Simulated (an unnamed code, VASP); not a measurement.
Li2S: VASP beside the unnamed code

POSCAR

```
Li2S
1.0
    2.8445000000      2.8445000000      0.0000000000
   -2.8445000000      2.8445000000      0.0000000000
    0.0000000000      2.8445000000      2.8445000000
Li S
2 1
Direct
    0.2500000000      0.7500000000      0.5000000000
    0.7500000000      0.2500000000      0.5000000000
    0.0000000000      0.0000000000      0.0000000000
```

INCAR.step1

```
PREC = Accurate
ENCUT = 830
ISMEAR = 0
SIGMA = 0.01
LREAL = False
LASPH = True
NELM = 120
NBANDS = 13
GGA = PE
ALGO = Normal
EDIFF = 1E-5
LWAVE = True
LCHARG = False
GGA_COMPAT = False
```

Contents of INCAR.step2:

```
PREC = Accurate
ENCUT = 830
EDIFF = 1E-6
ISMEAR = 0
SIGMA = 0.01
LREAL = False
LASPH = True
NELM = 120
ALGO = Normal
ISIF = 2
LWAVE = False
LCHARG = True
METAGGA = R2SCAN
LMIXTAU = True
LELF = True
LVHAR = True
NBANDS = 13
ISTART = 1
GGA_COMPAT = False
```

Contents of KPOINTS:

```
Automatic mesh
0
Gamma
  8 8 8
```

Input for the unnamed code:

```yaml
crystal:
  lattice:
    - [2.8445, 2.8445, 0.0]
    - [-2.8445, 2.8445, 0.0]
    - [0.0, 2.8445, 2.8445]
  atoms:
    - { symbol: Li, position: [0.25, 0.75, 0.5] }
    - { symbol: Li, position: [0.75, 0.25, 0.5] }
    - { symbol: S, position: [0.0, 0.0, 0.0] }
kpoints:
  mp_grid: { grid: [8, 8, 8] }
scf:
  occupations: { method: fixed }
hamiltonian:
  xc: r2scan
  pseudopotentials: { kind: paw }
output:
  forces: true
  stress: true
  eigenvalues: true
  eigenstates:
    nscf_kmesh: { grid: [12, 12, 12] }
    de_dk: true
    e_range: [-9, 13.87306960482]
checkpoint:
  write: ck
  write_wavefunctions: false
```

Alike in both runs: task single point; functional r2SCAN; k mesh 8 × 8 × 8; no spin polarisation.

|  | VASP | unnamed code |
| --- | --- | --- |
| version | VASP 6.6.1 | unnamed code |
| potentials or method | VASP PAW PBE potentials, release 64 (Li_sv, S) | PAW with the unnamed code's default frozen-core files, scalar-relativistic |
| plane-wave cutoff (eV) | 830 | 500 |
| occupations | gaussian, width 0.01 eV | fixed |
| valence electrons in the cell | 12 | 12 |

VASP gave:

* gap on the k mesh at the Fermi level (eV): 3.86
* pressure (GPa): -0.2

Question: Estimate the unnamed code's values.

Answer: gap on the k mesh at the Fermi level (eV): 3.87; pressure (GPa): 0.0.

VASP's potentials were made for PBE, not for r2SCAN.

Time and hardware:

|  | VASP | unnamed code |
| --- | --- | --- |
| wall time | not given | 2.6 s |
| run on | 1 core | 1 thread |
| processor | AMD EPYC 7R13 | Intel Xeon 6975P-C (Granite Rapids) |
| launch command | `mpirun -np 1 vasp_std > vasp.out` | `dft run input.yaml --threads 1 --pin off --max-ram 3072MiB --backend cpu --events-out ev --progress --plain --runs-dir out` |

Each run was timed once on a shared host, so it is rough. A time includes anything else that the run computed. The unnamed code was a development build.
